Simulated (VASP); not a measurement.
Set up this calculation in VASP 6.6.1, as the native input.

```yaml
Task: single point
Functional: PBEsol
Potentials_or_basis: VASP PAW PBE potentials, release 64 (Y_sv)
Cutoff: 520 eV
k_mesh: 16 × 16 × 16
Occupations: gaussian, width 0.15 eV
Spin: no spin polarisation
Dipole_correction: no
Further_INCAR_settings: ALGO = Fast; EDIFF = 1e-06; NBANDS = 12
```

The structure of Y lies in POSCAR:

```
Y
1.0
    0.0000000000      2.4850000000      2.2986250000
    2.4850000000      0.0000000000      2.2986250000
    2.4850000000      2.4850000000      0.0000000000
Y
1
Direct
    0.0000000000      0.0000000000      0.0000000000
```

This cell differs from its parent crystal: strain -0.0750 x Voigt [0, 0, 1, 0, 0, 0].

The input as run:

INCAR

```
ALGO = Fast
EDIFF = 1E-6
ENCUT = 520
GGA = PS
ISIF = 2
ISMEAR = 0
LASPH = True
LCHARG = False
LREAL = False
LWAVE = False
NBANDS = 12
NELM = 80
PREC = Accurate
SIGMA = 0.15
```

KPOINTS

```
k-points
0
Gamma
  16 16 16
```

Potentials or basis: VASP PAW PBE potentials, release 64 (Y_sv).

Launch:

```bash
$ cat potpaw_PBE.64/Y_sv/POTCAR > POTCAR
$ mpirun -np 1 vasp_std > vasp.out
```

It gave:

```
Pressure               : 3.7 GPa
Band gap on the k mesh : zero (an odd number of electrons rules out a gap without spin polarisation)
```

Caveat: the cell differs from its parent crystal (strain -0.0750 x Voigt [0, 0, 1, 0, 0, 0]); the cell stands under pressure; the PAW data sets were made with another functional, which shifts forces and pressure a little.

It took 2.6 min on 1 thread of Intel Xeon 8481C (shared host), peak memory 0.28 GiB.
